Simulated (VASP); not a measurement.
Write the native input for VASP 6.6.1 that does the following.

```
Task                   : single point
Functional             : PBE
Dispersion             : D3(BJ)
Potentials or basis    : VASP PAW PBE potentials, release 64 (Zr_sv, O)
Cutoff                 : 520 eV
k mesh                 : 9 × 9 × 1
Occupations            : gaussian, width 0.02 eV
Spin                   : no spin polarisation
Dipole correction      : yes
Further INCAR settings : ALGO = Normal; EDIFF = 1e-06; NBANDS = 19; NELMDL = -8
```

The structure of ZrO2 lies in POSCAR:

```
ZrO2
1.0
    3.4620000000      0.0000000000      0.0000000000
   -1.7310000000      2.9981799479      0.0000000000
    0.0000000000      0.0000000000     32.0000000000
Zr O
1 2
Direct
    0.0000000000      0.0000000000      0.5000000000
    0.3333333333      0.6666666667      0.5310156250
    0.6666666667      0.3333333333      0.4689843750
```

One way to write it, as run:

INCAR

```
SYSTEM = ZrO2
  ALGO = Normal
  DIPOL = 0.5 0.5 0.500
  EDIFF = 1E-6
  ENCUT = 520
  GGA = PE
  GGA_COMPAT = .FALSE.
  IDIPOL = 3
  ISIF = 2
  ISMEAR = 0
  IVDW = 12
  LASPH = .TRUE.
  LCHARG = .TRUE.
  LDIPOL = .TRUE.
  LELF = .TRUE.
  LREAL = .FALSE.
  LVACPOTAV = .TRUE.
  LVHAR = .TRUE.
  LWAVE = .FALSE.
  NBANDS = 19
  NELM = 120
  NELMDL = -8
  PREC = Accurate
  SIGMA = 0.02
```

KPOINTS

```
k-points
0
G
  9 9 1
  0 0 0
```

Potentials or basis: VASP PAW PBE potentials, release 64 (Zr_sv, O).

Run with:

```sh
$ cat potpaw_PBE.64/Zr_sv/POTCAR potpaw_PBE.64/O/POTCAR > POTCAR
$ mpirun -np 1 vasp_std > vasp.out
```

It gave:

```
Largest force                          : 1.418 eV/Å
Band gap on the k mesh                 : 3.71 eV (least direct gap 4.02 eV)
Dispersion energy per atom             : -0.106 eV
Ionisation potential of the upper face : 7.69 eV
```

It took 2.7 min on 1 thread of Intel Xeon 8481C (shared host), peak memory 0.48 GiB.
